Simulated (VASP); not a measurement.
# Zn12SF23 (a cell with a defect) in VASP: single point with PBE

Aim: the single point of Zn12SF23 (a cell with a defect) with PBE.

All numbers are computed with VASP 6.6.1; they aren't measurements. Logs are shortened: lines on timing, memory, paths and dates and some standing lists are left out, and cuts for length are marked.

## (1) The cell of the first run

The cell holds a defect, 36 atoms: a = 6.654 Å, b = 6.654 Å, c = 9.401 Å, α = 90.00°, β = 90.00°, γ = 90.00°.

## (2) Single point, PBE

Input file INCAR:

```
  PREC = Accurate
  ENCUT = 520
  EDIFF = 1E-7
  ISMEAR = -1
  SIGMA = 0.01
  LREAL = Auto
  LASPH = True
  NELM = 100
  ALGO = Normal
  ISIF = 2
  LWAVE = False
  LCHARG = False
  GGA = PE
  NBANDS = 180
  NELECT = 312.0
```

Input file KPOINTS:

```
Automatic mesh
0
Gamma
  3 3 2
```

Input file POSCAR:

```
Zn12SF23
1.0
    4.7048000000      4.7048000000      0.0000000000
   -4.7048000000      4.7048000000      0.0000000000
    0.0000000000      0.0000000000      9.4014000000
Zn S F
12 1 23
Direct
   -0.0224852182      0.0000000000      0.0000000000
   -0.0032666127      0.0000000000      0.3338945151
   -0.0032666127      0.0000000000      0.6661054849
    0.5020880528      0.5000000000      0.0000000000
    0.5116645538      0.5000000000      0.3349533564
    0.5116645538      0.5000000000      0.6650466436
    0.5033845517      0.0000000000      0.1746112440
    0.4914989459      0.0000000000      0.5000000000
    0.5033845517      0.0000000000      0.8253887560
   -0.0009722879      0.5000000000      0.1680070267
    0.0186882619      0.5000000000      0.5000000000
   -0.0009722879      0.5000000000      0.8319929733
    0.2912935322      0.0000000000      0.0000000000
    0.2956324379      0.0000000000      0.3411447178
    0.2956324379      0.0000000000      0.6588552822
    0.8081233553      0.5000000000      0.0000000000
    0.8114731580      0.5000000000      0.3448137390
    0.8114731580      0.5000000000      0.6551862610
    0.5272725791      0.3097737744      0.1721746056
    0.4954820659      0.3033968673      0.5000000000
    0.5272725791      0.3097737744      0.8278253944
   -0.0313497553      0.7944565461      0.1807960389
    0.0019821106      0.8027469257      0.5000000000
   -0.0313497553      0.7944565461      0.8192039611
    0.7017595475      0.0000000000      0.0000000000
    0.6909141636      0.0000000000      0.3400238016
    0.6909141636      0.0000000000      0.6599761984
    0.1999637413      0.5000000000      0.0000000000
    0.2063951020      0.5000000000      0.3300716207
    0.2063951020      0.5000000000      0.6699283793
    0.5272725791      0.6902262256      0.1721746056
    0.4954820659      0.6966031327      0.5000000000
    0.5272725791      0.6902262256      0.8278253944
   -0.0313497553      0.2055434539      0.1807960389
    0.0019821106      0.1972530743      0.5000000000
   -0.0313497553      0.2055434539      0.8192039611
```

Potentials or basis: VASP PAW PBE potentials, release 64 (Zn, S, F).

Launch:

```
> cat potpaw_PBE.64/Zn/POTCAR potpaw_PBE.64/S/POTCAR potpaw_PBE.64/F/POTCAR > POTCAR
> mpirun -np 1 vasp_std > vasp.out
```

OUTCAR:

```text
PREC = Accurate
   ENCUT = 520
   EDIFF = 1E-7
   ISMEAR = -1
   LREAL = Auto
   LASPH = True
   NELM = 100
   ISIF = 2
   GGA = PE
   NELECT = 312.0

 ion  position               nearest neighbor table
   1  0.978  0.000  0.000-  25 1.83  13 2.09  24 2.18  22 2.18  34 2.18  36 2.18
   2  0.997  0.000  0.334-  14 1.99  22 1.99  34 1.99  26 2.04  23 2.04  35 2.04
   3  0.997  0.000  0.666-  15 1.99  24 1.99  36 1.99  27 2.04  35 2.04  23 2.04
   4  0.502  0.500  0.000-  28 2.01  16 2.04  21 2.06  19 2.06  31 2.06  33 2.06
   5  0.512  0.500  0.335-  19 1.99  31 1.99  17 2.00  29 2.03  20 2.03  32 2.03
   6  0.512  0.500  0.665-  21 1.99  33 1.99  18 2.00  30 2.03  32 2.03  20 2.03
   7  0.503  0.000  0.175-  26 1.99  19 2.07  31 2.07  14 2.09  25 2.11  13 2.16
   8  0.491  0.000  0.500-  14 1.98  15 1.98  26 2.01  27 2.01  20 2.02  32 2.02
   9  0.503  0.000  0.825-  27 1.99  21 2.07  33 2.07  15 2.09  25 2.11  13 2.16
  10  0.999  0.500  0.168-  22 1.97  34 1.97  16 2.03  29 2.06  28 2.07  17 2.08
  11  0.019  0.500  0.500-  17 2.01  18 2.01  23 2.02  35 2.02  30 2.03  29 2.03
  12  0.999  0.500  0.832-  24 1.97  36 1.97  16 2.03  30 2.06  28 2.07  18 2.08
  13  0.291  0.000  0.000-   1 2.09   7 2.16   9 2.16
  14  0.296  0.000  0.341-   8 1.98   2 1.99   7 2.09
  15  0.296  0.000  0.659-   8 1.98   3 1.99   9 2.09
  16  0.808  0.500  0.000-  10 2.03  12 2.03   4 2.04
  17  0.811  0.500  0.345-   5 2.00  11 2.01  10 2.08
[... 17 lines left out ...]
  35  0.002  0.197  0.500-  11 2.02   3 2.04   2 2.04
  36  0.969  0.206  0.819-  12 1.97   3 1.99   1 2.18

  LATTYP: Found a simple tetragonal cell.
 ALAT       =     6.6535919683
 C/A-ratio  =     1.4129811454

  Lattice vectors:

 A1 = (   4.7048000000,   4.7048000000,   0.0000000000)
 A2 = (  -4.7048000000,   4.7048000000,   0.0000000000)
 A3 = (   0.0000000000,   0.0000000000,   9.4014000000)

Analysis of symmetry for initial positions (statically):
=====================================================================
 Subroutine PRICEL returns:
 Original cell was already a primitive cell.

 Routine SETGRP: Setting up the symmetry group for a
 simple tetragonal supercell.

 Subroutine GETGRP returns: Found  4 space group operations
 (whereof  4 operations were pure point group operations)
 out of a pool of 16 trial point group operations.

The static configuration has the point symmetry C_2v.

Analysis of symmetry for dynamics (positions and initial velocities):
[... 166 lines left out ...]
   IBRION =     -1    ionic relax: 0-MD 1-quasi-New 2-CG
   NFREE  =      0    steps in history (QN), initial steepest desc. (CG)
   ISIF   =      2    stress and relaxation
   ISYM   =      2    0-nonsym 1-usesym 2-fastsym
   POTIM  = 0.5000    time-step for ionic-motion
   TEBEG  =    0.0;   TEEND  =   0.0 temperature during run
   PSTRESS=    0.0 pullay stress
   NELECT =     312.0000    total number of electrons
   NUPDOWN=      -1.0000    fix difference up-down
   EMIN   =  10.00;   EMAX   =-10.00  energy-range for DOS
   EFERMI =   0.00;   METHOD = LEGACY
   ISMEAR =    -1;   SIGMA  =   0.01  broadening in eV -4-tet -1-fermi 0-gaus
   EFERMI_NEDOS =   21; number of points for ismear=-14 and -15
   IALGO  =     38    algorithm
   IMIX   =      4    mixing-type and parameters
     AMIX     =   0.40;   BMIX     =  1.00
     AMIX_MAG =   1.60;   BMIX_MAG =  1.00
  volume/ion in A,a.u.               =      11.56        78.02
  Fermi-wavevector in a.u.,A,eV,Ry     =   1.487161  2.810327 30.091308  2.211649
  Thomas-Fermi vector in A             =   2.600357
   LORBIT       =      0    0 simple, 1 ext, 2 COOP (PROOUT), +10 PAW based schemes
   GGA     = PE    functional components
   LHFCALC =     F    Hartree Fock is set to
   AEXX    =    0.0000 exact exchange contribution
   IVDW    =     0    specifies the selected vdW correction
   LEPSILON=     F    determine dielectric tensor
   LRPA    =     F    only Hartree local field effects (RPA)
 non-spin polarized calculation
  energy-cutoff  :      520.00
  volume of cell :      416.20
 maximum number of plane-waves:     11219
 NGX is ok and might be reduce to    50
   NGX = 25   NGY = 25   NGZ = 35

 number of electron     312.0000038 magnetization

 Free energy of the ion-electron system (eV)
  ---------------------------------------------------
  ext. energy  EPLUGINS =         0.00000000
  ---------------------------------------------------
  free energy    TOTEN  =      -134.75845539 eV

  energy without entropy =     -134.75845539  energy(sigma->0) =     -134.75845539

 E-fermi :   1.6296     XC(G=0): -10.4380

 val. band max:        1.3531000713   @ k =   0.0000   0.0000   0.5000
 cond. band min:       2.9580157148   @ k =   0.0000   0.0000   0.0000
 fundamental gap:      1.6049156435
 Fermi energy:         1.6295885037

 k-point     1 :       0.0000    0.0000    0.0000
  band No.  band energies     occupation
      1     -22.8556      2.00000
      2     -22.5363      2.00000
      3     -22.4797      2.00000
      4     -22.4343      2.00000
      5     -22.3843      2.00000
      6     -22.3350      2.00000
[... 1357 lines left out ...]
    167       7.8752      0.00000
    168       7.9182      0.00000
 [bands above 168 left out]

------------------------ aborting loop because EDIFF is reached ----------------------------------------

  FORCE on cell =-STRESS in cart. coord.  units (eV):
  Direction    XX          YY          ZZ          XY          YZ          ZX
  --------------------------------------------------------------------------------------
  -------------------------------------------------------------------------------------
  Total       35.0572030     35.0572030     38.1851111      3.6427724      0.0000000      0.0000000
  in kB      134.9531376    134.9531376    146.9940588     14.0228975      0.0000000      0.0000000
  external PRESSURE =     138.9667780 kB  Pullay stress =       0.0000000 kB

 VOLUME and BASIS-vectors are now :
 -----------------------------------------------------------------------------
  energy-cutoff  :      520.00
  volume of cell :      416.20
      direct lattice vectors                 reciprocal lattice vectors
     4.704800000  4.704800000  0.000000000     0.106274443  0.106274443  0.000000000
    -4.704800000  4.704800000  0.000000000    -0.106274443  0.106274443  0.000000000
     0.000000000  0.000000000  9.401400000     0.000000000  0.000000000  0.106367137

 POSITION                                       TOTAL-FORCE (eV/Angst)
 -----------------------------------------------------------------------------------
      4.59901      4.59901      0.00000         0.105494      0.105494     -0.000000
      4.68943      4.68943      3.13908        -0.001473     -0.001473      0.021575
      4.68943      4.68943      6.26232        -0.001473     -0.001473     -0.021575
      0.00982      4.71462      0.00000        -0.006519     -0.006519     -0.000000
      0.05488      4.75968      3.14903        -0.004770     -0.004770      0.029669
      0.05488      4.75968      6.25237        -0.004770     -0.004770     -0.029669
[... 28 lines left out ...]
     -0.91871      0.93736      4.70070        -0.009130      0.008240     -0.000000
      3.59026      5.52435      7.70166        -0.003147     -0.020777      0.033572
 -----------------------------------------------------------------------------------
    total drift:                               -0.002118     -0.002118      0.000013

  FREE ENERGIE OF THE ION-ELECTRON SYSTEM (eV)
  ---------------------------------------------------
  free  energy   TOTEN  =      -134.7584553882 eV

  energy  without entropy=     -134.7584553882  energy(sigma->0) =     -134.75845539
```

OSZICAR:

```text
N       E                     dE             d eps       ncg     rms          rms(c)
DAV:   1     0.534783457904E+04    0.53478E+04   -0.14173E+05  2880   0.239E+03
DAV:   2     0.106771738629E+04   -0.42801E+04   -0.40908E+04  2880   0.703E+02
DAV:   3    -0.527767850836E+02   -0.11205E+04   -0.10918E+04  3032   0.306E+02
[... 16 lines left out ...]
DAV:  20    -0.134758457300E+03   -0.25074E-06   -0.10522E-05  3320   0.171E-02    0.794E-03
DAV:  21    -0.134758456642E+03    0.65788E-06   -0.12402E-06  4024   0.126E-02    0.607E-03
DAV:  22    -0.134758455953E+03    0.68876E-06   -0.65969E-07  3248   0.126E-02    0.408E-03
DAV:  23    -0.134758455483E+03    0.47060E-06   -0.94382E-07  2960   0.126E-02    0.161E-03
DAV:  24    -0.134758455388E+03    0.94631E-07   -0.45660E-07  2216   0.408E-03
   1 F= -.13475846E+03 E0= -.13475846E+03  d E =-.689468E-13
```

stdout:

```text
POSCAR found type information on POSCAR ZnS F
 POSCAR found :  3 types and      36 ions
 scaLAPACK will be used
 LDA part: xc-table for (Slater+PW92), standard interpolation
 POSCAR, INCAR and KPOINTS ok, starting setup
 FFT: planning ... GRIDC
 FFT: planning ... GRID_SOFT
 FFT: planning ... GRID
 WAVECAR not read
 entering main loop
 the old and the new charge density differ
 old charge density:   311.00000 new  312.00000
    0.365E+01
```

Wall time 19 min (1 thread of Intel Xeon 6975P-C (Granite Rapids), shared host); peak memory 0.64 GiB.

Results:

```yaml
Free_energy: -134.7585 eV
Largest_force: 0.149 eV/Å
```

Forces on the atoms (eV/Å):
```
Zn   0.105  0.105  0.000
Zn  -0.001 -0.001  0.022
Zn  -0.001 -0.001 -0.022
Zn  -0.007 -0.007  0.000
Zn  -0.005 -0.005  0.030
Zn  -0.005 -0.005 -0.030
Zn  -0.024 -0.024 -0.035
Zn   0.005  0.005  0.000
Zn  -0.024 -0.024  0.035
Zn   0.008  0.008  0.005
Zn   0.011  0.011  0.000
Zn   0.008  0.008 -0.005
S   -0.002 -0.002  0.000
F   -0.001 -0.001 -0.026
F   -0.001 -0.001  0.026
F   -0.013 -0.013  0.000
F   -0.002 -0.002 -0.012
F   -0.002 -0.002  0.012
F    0.033 -0.024 -0.020
F    0.004 -0.010  0.000
F    0.033 -0.024  0.020
F   -0.021 -0.003 -0.034
F    0.008 -0.009  0.000
F   -0.021 -0.003  0.034
F   -0.079 -0.079  0.000
F    0.022  0.022 -0.004
F    0.022  0.022  0.004
F   -0.005 -0.005  0.000
F    0.013  0.013 -0.013
F    0.013  0.013  0.013
F   -0.024  0.033 -0.020
F   -0.010  0.004  0.000
F   -0.024  0.033  0.020
F   -0.003 -0.021 -0.034
F   -0.009  0.008  0.000
F   -0.003 -0.021  0.034
```

Caveat: the cell carries a net charge on a neutralising background, which shifts energy and pressure; the cell is charged against a uniform background, so pressure and absolute levels hang on convention.
